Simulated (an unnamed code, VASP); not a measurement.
**Cu in VASP and in the unnamed code**

```xyz
6
Lattice="2.5205 0.0000 0.0000 -1.2603 2.1828 0.0000 0.0000 0.0000 12.3500" Properties=species:S:1:pos:R:3 pbc="T T T"
Cu    0.0000    0.0000    0.0000
Cu    0.0000    1.4552    2.0583
Cu    1.2603    0.7276    4.1167
Cu    0.0000    0.0000    6.1750
Cu    1.2603    0.7276    8.2333
Cu    0.0000    1.4552   10.2917
```

Alike in both runs: task relaxation of cell and atoms; functional PBEsol; k mesh 18 × 18 × 4; occupations gaussian, width 0.1 eV; no spin polarisation.

```csv
,VASP,unnamed code
version,VASP 6.6.1,unnamed code
potentials or method,"VASP PAW PBE potentials, release 64 (Cu)","scalar-relativistic, plane waves, PAW"
plane-wave cutoff (eV),600,420
valence electrons in the cell,66,114
```

|  | VASP | unnamed code | unnamed code less VASP |
| --- | --- | --- | --- |
| gap on the k mesh at the Fermi level, each at its own relaxed structure (eV) | none | none | - |
| relaxed volume (Å³/atom) | 11.37 | 11.32 | -0.053 |
| relaxed length of the cell vector where the two differ most in proportion (Å) | 12.359 | 12.339 | -0.0203 |

VASP's potentials were made for PBE, not for PBEsol. A gap of «none» marks a metal or a gap that the smearing closes. VASP's potentials hold 66 valence electrons a cell and the unnamed code's 114, so a difference there can come from the potentials and not from the codes.

How long it took:

|  | VASP | unnamed code |
| --- | --- | --- |
| wall time | not given | 39 s |
| run on | 1 core | 4 threads |
| processor | Intel Xeon 8259CL | Intel Xeon Platinum 8259CL (Skylake/Cascade Lake) |
| launch command | `mpirun -np 1 vasp_std > vasp.out` | `dft run input.yaml --threads 4 --pin off --max-ram 12288MiB --backend cpu --events-out ev --progress --plain --runs-dir out` |

Each run was timed once on a shared host, so it is rough. The unnamed code's time covers its whole relaxation, of 4 steps. The unnamed code was a development build. These times show the scale of the cost.
